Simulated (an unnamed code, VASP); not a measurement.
# One calculation of BaF2, two programs

INCAR

```
ALGO = Normal
EDIFF = 1E-6
ENCUT = 600
GGA = PE
GGA_COMPAT = False
ISIF = 2
ISMEAR = -1
LASPH = True
LCHARG = False
LREAL = False
LWAVE = False
NBANDS = 19
NELM = 120
PREC = Accurate
SIGMA = 0.05
```

The input KPOINTS:

```
k-points
0
Gamma
  8 8 8
```

Contents of POSCAR:

```
BaF2
1.0
    0.0000000000      3.0581522964      3.0581522964
    3.0581522964      0.0000000000      3.0581522964
    3.0581522964      3.0581522964      0.0000000000
Ba F
1 2
Direct
    0.0000000000      0.0000000000      0.0000000000
    0.7500000000      0.7500000000      0.7500000000
    0.2500000000      0.2500000000      0.2500000000
```

The input input.yaml:

```yaml
crystal:
  lattice:
    - [0.0, 3.0581522964, 3.0581522964]
    - [3.0581522964, 0.0, 3.0581522964]
    - [3.0581522964, 3.0581522964, 0.0]
  atoms:
    - { symbol: Ba, position: [0.0, 0.0, 0.0] }
    - { symbol: F, position: [0.75, 0.75, 0.75] }
    - { symbol: F, position: [0.25, 0.25, 0.25] }
kpoints:
  mp_grid: { grid: [8, 8, 8] }
scf:
  occupations: { method: fermi_dirac, width: 0.05 }
hamiltonian:
  xc: pbe
  pseudopotentials: { kind: all_electron, lapw: { basis_error: 0.001 } }
output:
  forces: true
  stress: true
  eigenvalues: true
```

Change from the starting cell: volume scaled by 0.96.

Alike in both runs: task single point; functional PBE; k mesh 8 × 8 × 8; occupations fermi-dirac, width 0.05 eV; no spin polarisation.

|  | VASP | unnamed code |
| --- | --- | --- |
| version | VASP 6.6.1 | unnamed code |
| potentials or method | VASP PAW PBE potentials, release 64 (Ba_sv, F), cutoff 600 eV | all-electron LAPW, scalar-relativistic |

|  | VASP | unnamed code | unnamed code less VASP |
| --- | --- | --- | --- |
| gap on the k mesh at the Fermi level (eV) | 6.94 | 7.01 | +0.066 |
| least direct gap on the mesh (eV) | 7.04 | 7.13 | +0.088 |
| pressure (GPa) | 5.2 | 4.0 | -1.23 |

The unnamed code ran all-electron here, and VASP with PAW potentials.

Neither program's run includes spin-orbit coupling.

Run times:

- unnamed code: 5.4 s of wall time on 2 threads of an Arm Neoverse V1, started by `dft run input.yaml --threads 2 --pin off --max-ram 6144MiB --backend cpu --events-out ev --progress --plain --runs-dir out`.

Each run was timed once on a host shared with other jobs, which can slow it. A time includes anything else that the run computed. The unnamed code was a development build.
